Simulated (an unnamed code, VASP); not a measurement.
One calculation of MnSi, two programs

The input INCAR:

```
SYSTEM = MnSi
PREC = Accurate ; ENCUT = 520
EDIFF = 1E-8 ; ISMEAR = -1
SIGMA = 0.05 ; LREAL = .FALSE.
LASPH = .TRUE. ; NELM = 150
ALGO = Normal ; ISIF = 2
LWAVE = .FALSE. ; LCHARG = .FALSE.
ISPIN = 2 ; MAGMOM = 4 0
LORBIT = 11 ; LMAXMIX = 4
GGA = PE ; LEFG = .TRUE.
NBANDS = 20
```

KPOINTS

```
Automatic mesh
0
G
  15 15 15
  0 0 0
```

POSCAR

```
MnSi
1.0
    0.0000000000      2.3740455864      2.4224954964
    2.3740455864      0.0000000000      2.4224954964
    2.3740455864      2.3740455864      0.0000000000
Mn Si
1 1
Direct
    0.0000000000      0.0000000000      0.0000000000
    0.5000000000      0.5000000000      0.5000000000
```

Input for the unnamed code:

```yaml
crystal:
  lattice:
    - [0.0, 2.3740455864, 2.4224954964]
    - [2.3740455864, 0.0, 2.4224954964]
    - [2.3740455864, 2.3740455864, 0.0]
  atoms:
    - { symbol: Mn, position: [0.0, 0.0, 0.0], spin: 4.0 }
    - { symbol: Si, position: [0.5, 0.5, 0.5] }
magnetization:
  spin_polarized: true
kpoints:
  mp_grid: { grid: [15, 15, 15] }
scf:
  occupations: { method: fermi_dirac, width: 0.05 }
hamiltonian:
  xc: pbe
  pseudopotentials: { kind: paw }
output:
  forces: true
  stress: true
  eigenvalues: true
  efg: { contact_densities: true }
```

Change from the starting cell: x and y stretched by -2 %, z held, PAW files.

Alike in both runs: task electric field gradients; functional PBE; k mesh 15 × 15 × 15; occupations fermi-dirac, width 0.05 eV; collinear spin.

```csv
,VASP,unnamed code
version,VASP 6.6.1,unnamed code
potentials or method,"VASP PAW PBE potentials, release 64 (Mn_pv, Si)","PAW with the unnamed code's default frozen-core files, scalar-relativistic"
plane-wave cutoff (eV),520,420
valence electrons in the cell,17,19
```

VASP gave:

| Item | Value |
| --- | --- |
| pressure (GPa) | 4.6 |
| traceless stress, the component that is largest in VASP (GPa) | -2.77 |
| net moment per atom (μB) | 1.18 |
| size of the moment on the site where the two differ most (μB) | 2.45 |
| size of Vzz on the site where it differs most (V/Å²) | 7.3 |

Question: Which values does the unnamed code return?

Answer: Pressure (GPa): 4.7; traceless stress, the component that is largest in VASP (GPa): -2.78; net moment per atom (μB): 1.18; size of the moment on the site where the two differ most (μB): 2.35; size of Vzz on the site where it differs most (V/Å²): 6.9.

Site moments also hang on the region over which each program counts them. With one functional, cell and mesh, what is left measures potentials, basis and numerics. VASP's potentials hold 17 valence electrons a cell and the unnamed code's 19, so a difference there can come from the potentials and not from the codes.

Cost of the runs:

|  | unnamed code | VASP |
| --- | --- | --- |
| wall time | 25 s | not given |
| run on | 1 thread | 1 core |
| processor | not recorded | Intel Xeon Platinum 8488C (Sapphire Rapids) |
| launch command | `dft run input.yaml --threads 1 --pin off --max-ram 3072MiB --backend cpu --events-out ev --progress --plain --runs-dir out` | `mpirun -np 1 vasp_std > vasp.out` |

Each run was timed once on a host shared with other jobs, which can slow it. A run may also have computed things that aren't shown. The unnamed code was a development build. These times show the scale of the cost.
